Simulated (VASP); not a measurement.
# Al3Pd (P1) in VASP: notebook

Al3Pd is run at these levels: PBE; tasks: single point.

Everything below comes from runs of VASP 6.6.1. Logs are shortened: lines on timing, memory, paths and dates and some standing lists are left out, and cuts for length are marked.

## Step 1: The cell of the first run

The typed cell holds 4 atoms: a = 4.026 Å, b = 3.922 Å, c = 3.985 Å, α = 89.31°, β = 90.64°, γ = 90.63°.

## Step 2: Single point, PBE

Contents of INCAR:

```
SYSTEM = Al3Pd
PREC = Accurate ; ENCUT = 500
EDIFF = 1E-6 ; ISMEAR = 0
SIGMA = 0.1 ; LREAL = .FALSE.
LASPH = .TRUE. ; NELM = 120
ALGO = Normal ; ISIF = 2
LWAVE = .FALSE. ; LCHARG = .TRUE.
GGA = PE ; LELF = .TRUE.
LVHAR = .TRUE. ; NBANDS = 18
GGA_COMPAT = .FALSE.
```

Contents of KPOINTS:

```
regular mesh
0
G
  2 4 4
  0 0 0
```

Contents of POSCAR:

```
Al3Pd
1.0
    4.0261111134     -0.0217623859     -0.0221883929
   -0.0217623859      3.9215980308      0.0236666339
   -0.0221883929      0.0236666339      3.9853406024
Al Pd
3 1
Direct
   -0.0134905822      0.5110067534      0.5066749913
    0.5104671937      0.0047700051      0.4980923938
    0.4691234100      0.5057713553      0.0056699637
    0.0094450547     -0.0011650214      0.0071644243
```

Potentials or basis: VASP PAW PBE potentials, release 64 (Al, Pd).

Launch:

```console
$ cat potpaw_PBE.64/Al/POTCAR potpaw_PBE.64/Pd/POTCAR > POTCAR
$ mpirun -np 1 vasp_std > vasp.out
```

OUTCAR:

```text
SYSTEM = Al3Pd
   PREC = Accurate
   ENCUT = 500
   EDIFF = 1E-6
   ISMEAR = 0
   LREAL = .FALSE.
   LASPH = .TRUE.
   NELM = 120
   ISIF = 2
   GGA = PE

 ion  position               nearest neighbor table
   1  0.987  0.511  0.507-   2 2.74   2 2.74   4 2.75   3 2.76   4 2.78   3 2.80   4 2.82   4 2.85
                             2 2.85   3 2.87   3 2.90   2 2.91
   2  0.510  0.005  0.498-   1 2.74   1 2.74   3 2.77   3 2.79   4 2.79   3 2.80   4 2.82   4 2.84
                             3 2.84   1 2.85   4 2.88   1 2.91
   3  0.469  0.506  0.006-   4 2.69   4 2.70   1 2.76   2 2.77   2 2.79   1 2.80   2 2.80   2 2.84
                             1 2.87   4 2.89   1 2.90   4 2.96
   4  0.009  0.999  0.007-   3 2.69   3 2.70   1 2.75   1 2.78   2 2.79   1 2.82   2 2.82   2 2.84
                             1 2.85   2 2.88   3 2.89   3 2.96

  LATTYP: Found a triclinic cell.
 ALAT       =     3.9217298257
 B/A-ratio  =     1.4252871503
 C/A-ratio  =     1.0162537491
 COS(alpha) =     0.0004191384
 COS(beta)  =     0.0120034633
 COS(gamma) =     0.6936987992

  Lattice vectors:

 A1 = (   0.0217623859,  -3.9215980308,  -0.0236666339)
 A2 = (  -4.0043487275,  -3.8998356449,  -0.0014782410)
 A3 = (   0.0221883929,  -0.0236666339,  -3.9853406024)

Analysis of symmetry for initial positions (statically):
=====================================================================
 Subroutine PRICEL returns:
 Original cell was already a primitive cell.

 Routine SETGRP: Setting up the symmetry group for a
 triclinic supercell.

 Subroutine GETGRP returns: Found  1 space group operations
 (whereof  1 operations were pure point group operations)
 out of a pool of  2 trial point group operations.

The static configuration has the point symmetry C_1 .

Analysis of symmetry for dynamics (positions and initial velocities):
=====================================================================
 Subroutine PRICEL returns:
 Original cell was already a primitive cell.

 Routine SETGRP: Setting up the symmetry group for a
 triclinic supercell.

 Subroutine GETGRP returns: Found  1 space group operations
 (whereof  1 operations were pure point group operations)
 out of a pool of  2 trial point group operations.

The dynamic configuration has the point symmetry C_1 .

 Subroutine INISYM returns: Found  1 space group operations
 (whereof  1 operations are pure point group operations),
 and found     1 'primitive' translations

----------------------------------------------------------------------------------------

                                     Primitive cell
[... 94 lines left out ...]
   IBRION =     -1    ionic relax: 0-MD 1-quasi-New 2-CG
   NFREE  =      0    steps in history (QN), initial steepest desc. (CG)
   ISIF   =      2    stress and relaxation
   ISYM   =      2    0-nonsym 1-usesym 2-fastsym
   POTIM  = 0.5000    time-step for ionic-motion
   TEBEG  =    0.0;   TEEND  =   0.0 temperature during run
   PSTRESS=    0.0 pullay stress
   NELECT =      19.0000    total number of electrons
   NUPDOWN=      -1.0000    fix difference up-down
   EMIN   =  10.00;   EMAX   =-10.00  energy-range for DOS
   EFERMI =   0.00;   METHOD = LEGACY
   ISMEAR =     0;   SIGMA  =   0.10  broadening in eV -4-tet -1-fermi 0-gaus
   EFERMI_NEDOS =   21; number of points for ismear=-14 and -15
   IALGO  =     38    algorithm
   IMIX   =      4    mixing-type and parameters
     AMIX     =   0.40;   BMIX     =  1.00
     AMIX_MAG =   1.60;   BMIX_MAG =  1.00
  volume/ion in A,a.u.               =      15.73       106.15
  Fermi-wavevector in a.u.,A,eV,Ry     =   1.098336  2.075554 16.413277  1.206342
  Thomas-Fermi vector in A             =   2.234712
   LORBIT       =      0    0 simple, 1 ext, 2 COOP (PROOUT), +10 PAW based schemes
   GGA     = PE    functional components
   LHFCALC =     F    Hartree Fock is set to
   AEXX    =    0.0000 exact exchange contribution
   IVDW    =     0    specifies the selected vdW correction
   LEPSILON=     F    determine dielectric tensor
   LRPA    =     F    only Hartree local field effects (RPA)
 non-spin polarized calculation
 Gauss-broadening in eV      SIGMA  =   0.10
  energy-cutoff  :      500.00
  volume of cell :       62.92
 maximum number of plane-waves:      1612
 NGX is ok and might be reduce to    30
   NGX = 15   NGY = 15   NGZ = 15

 number of electron      19.0000005 magnetization

 Free energy of the ion-electron system (eV)
  ---------------------------------------------------
  ext. energy  EPLUGINS =         0.00000000
  ---------------------------------------------------
  free energy    TOTEN  =       -17.53257467 eV

  energy without entropy =      -17.52132212  energy(sigma->0) =      -17.52694839

 E-fermi :   9.5872     XC(G=0): -10.9647

 val. band max:        9.5806138821   @ k =   0.0000   0.5000   0.0000
 cond. band min:       9.6063867905   @ k =   0.5000   0.5000   0.2500
 fundamental gap:      0.0257729084
 Fermi energy:         9.5871642689

 k-point     1 :       0.0000    0.0000    0.0000
  band No.  band energies     occupation
      1      -1.8891      2.00000
      2       4.0429      2.00000
      3       4.1140      2.00000
      4       5.3968      2.00000
      5       5.4138      2.00000
      6       5.4345      2.00000
[... 397 lines left out ...]
      5       5.3078      2.00000
      6       5.4126      2.00000
[... 10 lines left out ...]
     17      20.7046      0.00000
     18      20.7587      0.00000

------------------------ aborting loop because EDIFF is reached ----------------------------------------

  FORCE on cell =-STRESS in cart. coord.  units (eV):
  Direction    XX          YY          ZZ          XY          YZ          ZX
  --------------------------------------------------------------------------------------
  -------------------------------------------------------------------------------------
  Total       -0.7002010     -0.4257292     -0.1299608     -0.3405217      0.0561175     -0.2728763
  in kB      -17.8303876    -10.8410529     -3.3094097     -8.6712728      1.4290137     -6.9487041
  external PRESSURE =     -10.6602834 kB  Pullay stress =       0.0000000 kB

 VOLUME and BASIS-vectors are now :
 -----------------------------------------------------------------------------
  energy-cutoff  :      500.00
  volume of cell :       62.92
      direct lattice vectors                 reciprocal lattice vectors
     4.026111113 -0.021762386 -0.022188393     0.248393622  0.001370130  0.001374796
    -0.021762386  3.921598031  0.023666634     0.001370130  0.255014785 -0.001506757
    -0.022188393  0.023666634  3.985340602     0.001374796 -0.001506757  0.250936184

 POSITION                                       TOTAL-FORCE (eV/Angst)
 -----------------------------------------------------------------------------------
      3.94943      1.99449      2.00948         0.047081     -0.067836      0.006402
      2.04404      0.01939      1.97385        -0.311964      0.037234      0.141474
      1.87761      1.97336      0.02416         0.367933     -0.009637     -0.085298
      0.01613      3.91699      0.05198        -0.103050      0.040239     -0.062579
 -----------------------------------------------------------------------------------
    total drift:                               -0.000196      0.000189      0.000025

  FREE ENERGIE OF THE ION-ELECTRON SYSTEM (eV)
  ---------------------------------------------------
  free  energy   TOTEN  =       -17.5325746722 eV

  energy  without entropy=      -17.5213221174  energy(sigma->0) =      -17.52694839
```

OSZICAR:

```text
N       E                     dE             d eps       ncg     rms          rms(c)
DAV:   1     0.521229273241E+02    0.52123E+02   -0.70931E+03   720   0.839E+02
DAV:   2    -0.161021986329E+02   -0.68225E+02   -0.62394E+02   844   0.158E+02
DAV:   3    -0.180592286862E+02   -0.19570E+01   -0.19373E+01   900   0.253E+01
DAV:   4    -0.180753302638E+02   -0.16102E-01   -0.16095E-01   882   0.265E+00
DAV:   5    -0.180755739425E+02   -0.24368E-03   -0.24367E-03   902   0.318E-01    0.758E+00
DAV:   6    -0.177855920593E+02    0.28998E+00   -0.29766E+00   794   0.167E+01    0.458E+00
DAV:   7    -0.175688976706E+02    0.21669E+00   -0.54453E-01   768   0.853E+00    0.211E+00
DAV:   8    -0.175357558950E+02    0.33142E-01   -0.48141E-02   802   0.122E+00    0.446E-01
DAV:   9    -0.175327046272E+02    0.30513E-02   -0.62948E-03   856   0.790E-01    0.150E-01
DAV:  10    -0.175325796667E+02    0.12496E-03   -0.44810E-04   812   0.159E-01    0.566E-02
DAV:  11    -0.175325759420E+02    0.37248E-05   -0.30434E-05   826   0.500E-02    0.175E-02
DAV:  12    -0.175325748530E+02    0.10889E-05   -0.55312E-06   832   0.203E-02    0.707E-03
DAV:  13    -0.175325746722E+02    0.18079E-06   -0.32787E-07   482   0.417E-03
   1 F= -.17532575E+02 E0= -.17526948E+02  d E =-.112526E-01
```

stdout:

```text
POSCAR found type information on POSCAR AlPd
 POSCAR found :  2 types and       4 ions
 scaLAPACK will be used
 LDA part: xc-table for (Slater+PW92), standard interpolation
 POSCAR, INCAR and KPOINTS ok, starting setup
 FFT: planning ... GRIDC
 FFT: planning ... GRID_SOFT
 FFT: planning ... GRID
 WAVECAR not read
 entering main loop
```

Run time: 8.8 s. Hardware: 1 thread of Intel Xeon 6975P-C (Granite Rapids), shared host; peak memory 0.17 GiB.

What came out:

- Free energy: -17.5326 eV
- Pressure: -1.1 GPa
- Largest force: 0.378 eV/Å

Forces in eV/Å, atoms in the order of the input:
```
Al   0.047 -0.068  0.006
Al  -0.312  0.037  0.141
Al   0.368 -0.010 -0.085
Pd  -0.103  0.040 -0.063
```

Caveat: the k points lie up to 0.78 Å⁻¹ apart.

## Step 3: Single point, PBE

Contents of INCAR:

```
PREC = Accurate
ENCUT = 500
EDIFF = 1E-6
ISMEAR = 0
SIGMA = 0.1
LREAL = False
LASPH = True
NELM = 120
ALGO = Normal
ISIF = 2
LWAVE = False
LCHARG = True
GGA = PE
LELF = True
LVHAR = True
NBANDS = 18
GGA_COMPAT = False
```

Contents of KPOINTS:

```
regular mesh
0
Gamma
  4 4 4
```

POSCAR is that of step 2.

Potentials or basis: VASP PAW PBE potentials, release 64 (Al, Pd).

Launch:

```console
$ cat potpaw_PBE.64/Al/POTCAR potpaw_PBE.64/Pd/POTCAR > POTCAR
$ mpirun -np 1 vasp_std > vasp.out
```

It took 12 s on 1 thread of Intel Xeon 6975P-C (Granite Rapids), shared host; peak memory 0.18 GiB.

It converged, with:

* Free energy: -17.8387 eV
* Pressure: -0.8 GPa
* Largest force: 0.391 eV/Å

Forces in eV/Å, atoms in the order of the input:
```
Al   0.042 -0.105 -0.007
Al  -0.288  0.072  0.138
Al   0.382 -0.025 -0.083
Pd  -0.135  0.059 -0.049
```

Stress tensor (GPa, compression positive):
```
-1.59 -0.03 -0.25
-0.03  0.55 -0.62
-0.25 -0.62 -1.45
```

Levels at points of the mesh, in eV from the Fermi level:
| k point | band 5 | band 6 | band 7 | band 8 | band 9 | band 10 | band 11 | band 12 | band 13 | band 14 |
| --- | --- | --- | --- | --- | --- | --- | --- | --- | --- | --- |
| (0.00, 0.00, 0.00) | -4.01 | -4.00 | -2.84 | -2.71 | -2.45 | -0.33 | 1.10 | 1.38 | 5.13 | 5.27 |
| (0.50, 0.00, 0.00) | -4.74 | -3.93 | -3.54 | 0.01 | 0.27 | 0.49 | 0.63 | 0.80 | 1.06 | 3.50 |
| (0.00, 0.50, 0.00) | -4.83 | -3.92 | -3.43 | -0.07 | 0.12 | 0.26 | 0.72 | 0.82 | 0.91 | 3.34 |
| (0.50, 0.50, 0.00) | -4.56 | -4.47 | -3.53 | -3.15 | -2.91 | 0.68 | 2.98 | 3.11 | 3.35 | 3.60 |
| (0.00, 0.00, 0.50) | -4.74 | -3.95 | -3.49 | -0.02 | 0.31 | 0.35 | 0.58 | 0.79 | 1.12 | 3.29 |
| (0.50, 0.00, 0.50) | -4.49 | -4.47 | -3.55 | -3.19 | -2.87 | 0.82 | 3.16 | 3.31 | 3.55 | 3.71 |
| (0.00, 0.50, 0.50) | -4.54 | -4.51 | -3.50 | -3.12 | -2.91 | 0.56 | 2.62 | 2.92 | 3.30 | 3.50 |
| (0.50, 0.50, 0.50) | -4.14 | -4.04 | -3.99 | -3.52 | -3.48 | -1.62 | -1.20 | -1.09 | -1.05 | 10.84 |

Caveat: the k points lie up to 0.40 Å⁻¹ apart.

(Continued in part 2 of 2.)
